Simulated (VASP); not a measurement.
## WC: single point with PBE

System: WC, a slab with vacuum.

```xyz
16
Lattice="5.7309 0.0000 0.0000 -2.8654 4.9631 0.0000 0.0000 0.0000 17.2164" Properties=species:S:1:pos:R:3 pbc="T T T"
W     0.0000    0.0000    1.0000
W    -0.0685   -0.0247    3.8392
W    -1.4327    2.4815    1.0000
W    -1.4529    2.5474    4.0106
W     2.8654    0.0000    1.0000
W     2.9135   -0.0377    4.0039
W     1.4327    2.4815    1.0000
W     1.5083    2.4463    3.9035
C     1.5044    0.7705    2.4007
C     1.4151    0.8547    4.9371
C    -0.0179    3.3184    2.2640
C    -0.0237    3.2298    5.0979
C     4.2415    0.8205    2.2578
C     4.1776    0.8372    5.1168
C     2.8912    3.3682    2.4644
C     2.7562    3.4886    5.2122
```

* Program: VASP 6.6.1
* Task: single point
* Functional: PBE
* Potentials or basis: VASP PAW PBE potentials, release 64 (W_sv, C)
* Cutoff: 520 eV
* k mesh: 2 × 2 × 1
* Occupations: fermi-dirac, width 0.15 eV
* Spin: no spin polarisation

The largest force is 3.570 eV/Å and the band gap on the k mesh is zero (bands 72 and 73 overlap by 0.50 eV).

Forces in eV/Å, atoms in the order of the input:
```
W    0.253  0.017  0.411
W    1.240  2.254  2.475
W   -0.359  0.279  0.711
W   -0.247 -1.697 -0.780
W   -0.470 -0.155 -0.066
W   -1.649 -0.312 -2.220
W    0.292 -0.248  0.845
W   -2.226  1.891  0.282
C   -0.789  0.751 -1.238
C   -0.586 -1.298  1.695
C    0.535 -0.614  0.923
C    0.824  0.691  0.080
C    1.079  0.214  1.106
C    1.414  0.794 -0.039
C   -0.105 -1.114 -2.386
C    0.794 -1.452 -1.799
```

Levels at points of the mesh, in eV from the Fermi level:
```csv
k point,band 70,band 71,band 72,band 73,band 74,band 75,band 76,band 77
"(0.00, 0.00, 0.00)",0.20,0.22,0.29,0.43,0.83,1.27,1.38,1.67
"(0.50, 0.00, 0.00)",-1.13,-0.70,-0.62,-0.01,0.14,1.03,1.05,1.25
"(0.00, 0.50, 0.00)",-1.15,-0.67,-0.58,-0.02,0.08,0.99,1.02,1.34
"(0.50, 0.50, 0.00)",-1.20,-0.78,-0.54,-0.21,-0.16,1.02,1.09,1.40
```

Wall time 5.6 min on 1 thread of Intel(R) Xeon(R) 6975P-C (Granite Rapids), on a shared host, peak memory 0.63 GiB.

Caveat: the k points lie up to 0.63 Å⁻¹ apart; there is no dipole correction, which matters where the two faces differ; spin-orbit coupling is left out, which moves the levels of the heavy elements.
